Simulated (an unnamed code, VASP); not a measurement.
## Two plane-wave programs on KTiNi4

INCAR

```
  ALGO = Normal
  EDIFF = 1E-6
  ENCUT = 600
  GGA = PE
  GGA_COMPAT = F
  ISIF = 2
  ISMEAR = 0
  LASPH = T
  LCHARG = T
  LELF = T
  LREAL = F
  LVHAR = T
  LWAVE = F
  NBANDS = 73
  NELM = 120
  PREC = Accurate
  SIGMA = 0.2
```

The input KPOINTS:

```
k-points
0
Gamma
  6 4 4
```

POSCAR

```
KTiNi4
1.0
    0.0000000000     -3.3822411671      0.0000000000
   -6.7644823341      0.0000000000      0.0000000000
    0.0000000000      0.0000000000     -9.3628190319
K Ti Ni
2 2 8
Direct
    0.0000000000      0.5000000000      0.0000000000
    0.0000000000      0.0000000000      0.0000000000
    0.5000000000      0.7500000000      0.5000000000
    0.5000000000      0.2500000000      0.5000000000
    0.5000000000      1.0000000000      0.3076722593
    0.5000000000      0.5000000000      0.3076722593
    1.0000000000      0.7500000000      0.6923277407
    1.0000000000      0.2500000000      0.6923277407
    0.5000000000      0.5000000000      0.6923277407
    0.5000000000      0.0000000000      0.6923277407
    1.0000000000      0.7500000000      0.3076722593
    1.0000000000      0.2500000000      0.3076722593
```

Input for the unnamed code:

```yaml
crystal:
  lattice:
    - [0.0, -3.3822411671, 0.0]
    - [-6.7644823341, 0.0, 0.0]
    - [0.0, 0.0, -9.3628190319]
  atoms:
    - { symbol: K, position: [0.0, 0.5, 0.0] }
    - { symbol: K, position: [0.0, 0.0, 0.0] }
    - { symbol: Ti, position: [0.5, 0.75, 0.5] }
    - { symbol: Ti, position: [0.5, 0.25, 0.5] }
    - { symbol: Ni, position: [0.5, 1.0, 0.3076722593] }
    - { symbol: Ni, position: [0.5, 0.5, 0.3076722593] }
    - { symbol: Ni, position: [1.0, 0.75, 0.6923277407] }
    - { symbol: Ni, position: [1.0, 0.25, 0.6923277407] }
    - { symbol: Ni, position: [0.5, 0.5, 0.6923277407] }
    - { symbol: Ni, position: [0.5, 0.0, 0.6923277407] }
    - { symbol: Ni, position: [1.0, 0.75, 0.3076722593] }
    - { symbol: Ni, position: [1.0, 0.25, 0.3076722593] }
basis:
  ecutwfc: 420
kpoints:
  mp_grid: { grid: [6, 4, 4] }
hamiltonian:
  xc: pbe
scf:
  occupations: { method: gaussian, width: 0.2 }
  lower_state_search: "off"
output:
  forces: true
  stress: true
  eigenvalues: true
```

Alike in both runs: task single point; functional PBE; k mesh 6 × 4 × 4; occupations gaussian, width 0.2 eV; no spin polarisation.

```csv
,VASP,unnamed code
version,VASP 6.6.1,unnamed code
potentials or method,"VASP PAW PBE potentials, release 64 (K_sv, Ti_sv, Ni)","scalar-relativistic, plane waves, PAW"
plane-wave cutoff (eV),600,420
valence electrons in the cell,122,186
```

|  | VASP | unnamed code | unnamed code less VASP |
| --- | --- | --- | --- |
| gap on the k mesh at the Fermi level (eV) | none | none | - |
| pressure (GPa) | -0.1 | 0.0 | +0.13 |
| traceless stress, the component that is largest in VASP (GPa) | -0.28 | -0.32 | -0.035 |
| rms of the force components (eV/Å) | 0.003 | 0.005 | +0.0018 |

Atom by atom the forces differ by 0.002 eV/Å (rms over components). A gap of «none» marks a metal or a gap that the smearing closes. With one functional, cell and mesh, what is left measures potentials, basis and numerics. VASP's potentials hold 122 valence electrons a cell and the unnamed code's 186, so a difference there can come from the potentials and not from the codes.

Run times:

- unnamed code: 49 s of wall time on 1 thread of an Arm Neoverse V1, started by `dft run input.yaml --threads 1 --pin off --max-ram 2560MiB --backend cpu --events-out ev --progress --plain --runs-dir out`.

Each run was timed once on a shared host, so it is rough. A run may also have computed things that aren't shown. The unnamed code was a development build. These times show the scale of the cost.
